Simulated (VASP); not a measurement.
# Si62As (a cell with a defect): single point with PBEsol

Si62As (a cell with a defect):

```
Si As
1.0
    10.86558    0.00000    0.00000
     0.00000   10.86558    0.00000
     0.00000    0.00000   10.86558
Si As
62 1
Direct
  0.00044 0.00022 0.00009
  0.00020 0.99998 0.49960
  0.00020 0.49972 0.99985
  0.00095 0.49969 0.49956
  0.49995 0.99998 0.99985
  0.49991 0.00073 0.49956
  0.49991 0.49969 0.00060
  0.12508 0.12486 0.12473
  0.12596 0.12574 0.62399
  0.12596 0.62412 0.12561
  0.12526 0.62523 0.62510
  0.62435 0.12574 0.12561
  0.62545 0.12504 0.62510
  0.62545 0.62523 0.12491
  0.24972 0.24950 0.99875
  0.25039 0.25017 0.49819
  0.25235 0.75041 0.99855
  0.25186 0.74712 0.49935
  0.75063 0.25213 0.99854
  0.74734 0.25163 0.49935
  0.75083 0.75061 0.00131
  0.74771 0.74749 0.51040
  0.37428 0.37407 0.12411
  0.37722 0.37700 0.61934
  0.37618 0.87386 0.12552
  0.37961 0.87057 0.62291
  0.87408 0.37595 0.12552
  0.87078 0.37940 0.62290
  0.87547 0.87525 0.12615
  0.87556 0.87534 0.62710
  0.24972 0.99888 0.24937
  0.25235 0.99868 0.75028
  0.25039 0.49832 0.25004
  0.25185 0.49948 0.74699
  0.75063 0.99868 0.25200
  0.75083 0.00144 0.75048
  0.74734 0.49948 0.25150
  0.74771 0.51053 0.74735
  0.37429 0.12425 0.37394
  0.37618 0.12564 0.87373
  0.37723 0.61947 0.37688
  0.37962 0.62304 0.87043
  0.87408 0.12564 0.37583
  0.87547 0.12629 0.87512
  0.87078 0.62304 0.37927
  0.87556 0.62722 0.87521
  0.99910 0.24950 0.24937
  0.99889 0.25213 0.75028
  0.99889 0.75041 0.25200
  0.00166 0.75061 0.75048
  0.49854 0.25018 0.25004
  0.49970 0.25163 0.74699
  0.49970 0.74712 0.25150
  0.51074 0.74750 0.74736
  0.12447 0.37407 0.37393
  0.12587 0.37595 0.87373
  0.12587 0.87386 0.37582
  0.12650 0.87525 0.87512
  0.61969 0.37700 0.37687
  0.62326 0.37940 0.87043
  0.62326 0.87056 0.37927
  0.62745 0.87534 0.87521
  0.51763 0.51741 0.51728
```

```
Program             : VASP 6.6.1
Task                : single point
Functional          : PBEsol
Potentials or basis : VASP PAW PBE potentials, release 64 (Si, As)
Cutoff              : 400 eV
k mesh              : 1 × 1 × 1
Occupations         : fermi-dirac, width 0.05 eV
Spin                : no spin polarisation
```

- Largest force: 0.203 eV/Å

Forces in eV/Å, atoms in the order of the input:
```
Si   0.041  0.040  0.040
Si   0.096  0.095  0.010
Si   0.096  0.011  0.096
Si  -0.034  0.026  0.025
Si   0.012  0.096  0.097
Si   0.026 -0.033  0.025
Si   0.025  0.025 -0.033
Si  -0.054 -0.054 -0.054
Si  -0.122 -0.122  0.044
Si  -0.123  0.044 -0.122
Si  -0.028 -0.042 -0.042
Si   0.042 -0.121 -0.122
Si  -0.041 -0.028 -0.042
Si  -0.041 -0.042 -0.028
Si   0.044  0.042  0.060
Si   0.076  0.077 -0.056
Si   0.080 -0.013  0.029
Si   0.044  0.011  0.050
Si  -0.013  0.081  0.030
Si   0.010  0.045  0.050
Si   0.048  0.048  0.063
Si   0.059  0.059 -0.125
Si  -0.043 -0.044 -0.063
Si  -0.116 -0.117  0.118
Si  -0.041 -0.028 -0.056
Si   0.006 -0.014  0.085
Si  -0.029 -0.041 -0.056
Si  -0.013  0.005  0.086
Si  -0.020 -0.020 -0.034
Si  -0.081 -0.082 -0.010
Si   0.044  0.061  0.044
Si   0.079  0.029 -0.013
Si   0.077 -0.055  0.077
Si   0.046  0.051  0.010
Si  -0.013  0.029  0.080
Si   0.048  0.063  0.048
Si   0.010  0.050  0.046
Si   0.059 -0.125  0.059
Si  -0.044 -0.064 -0.045
Si  -0.042 -0.054 -0.028
Si  -0.117  0.117 -0.118
Si   0.005  0.086 -0.013
Si  -0.028 -0.054 -0.042
Si  -0.020 -0.035 -0.020
Si  -0.013  0.086  0.005
Si  -0.082 -0.009 -0.082
Si   0.061  0.042  0.044
Si   0.031  0.080 -0.014
Si   0.031 -0.014  0.080
Si   0.063  0.048  0.048
Si  -0.056  0.075  0.076
Si   0.050  0.046  0.010
Si   0.051  0.010  0.046
Si  -0.124  0.059  0.059
Si  -0.064 -0.044 -0.043
Si  -0.056 -0.041 -0.029
Si  -0.056 -0.029 -0.040
Si  -0.033 -0.020 -0.019
Si   0.116 -0.115 -0.116
Si   0.086  0.006 -0.014
Si   0.086 -0.013  0.005
Si  -0.009 -0.081 -0.081
As  -0.089 -0.091 -0.089
```

Levels at points of the mesh, in eV from the Fermi level:
```csv
k point,band 123,band 124,band 125,band 126,band 127,band 128,band 129,band 130
"(0.00, 0.00, 0.00)",-0.94,-0.62,-0.62,-0.18,0.22,0.22,0.32,0.32
```

Run time: 5.7 min on 1 thread of Intel(R) Xeon(R) Processor (Emerald Rapids), on a shared host, peak memory 0.73 GiB.

Caveat: the k points lie up to 0.58 Å⁻¹ apart; the cell carries a net charge on a neutralising background, which shifts energy and pressure; the cell is charged against a uniform background, so pressure and absolute levels hang on convention; the PAW data sets were made with another functional, which shifts forces and pressure a little.
